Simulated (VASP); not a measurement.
Input of a VASP 6.6.1 run:

The input INCAR:

```
SYSTEM = Cr
PREC = Accurate
ENCUT = 600
EDIFF = 1E-6
ISMEAR = 0
SIGMA = 0.1
LREAL = .FALSE.
LASPH = .TRUE.
NELM = 80
ALGO = Fast
ISIF = 3
LWAVE = .FALSE.
LCHARG = .FALSE.
GGA = PE
IBRION = 2
NSW = 100
EDIFFG = -0.01
```

File KPOINTS:

```
regular mesh
0
G
  32 32 32
  0 0 0
```

Contents of POSCAR:

```
Cr
1.0
   -1.1778308430      1.1778308430      2.1296386921
    1.1778308430     -1.1778308430      2.1296386921
    1.1778308430      1.1778308430     -2.1296386921
Cr
1
Direct
    0.0000000000      0.0000000000      0.0000000000
```

Potentials or basis: VASP PAW PBE potentials, release 64 (Cr_pv).

Command:

```bash
$ cat potpaw_PBE.64/Cr_pv/POTCAR > POTCAR
$ mpirun -np 1 vasp_std > vasp.out
```

(1) What does it give for the space group after relaxing (to 0.05 Å)?

(2) Predict the relaxed volume.

Answers

(1) I4/mmm (No. 139).

(2) 11.80 Å³/atom.

Caveat: the run has no spin polarisation.

Time and hardware: the PBE cell relaxation behind this took 15 min of wall time on one MPI rank of AMD EPYC 9R45 (Zen 5). The host was shared with other jobs.
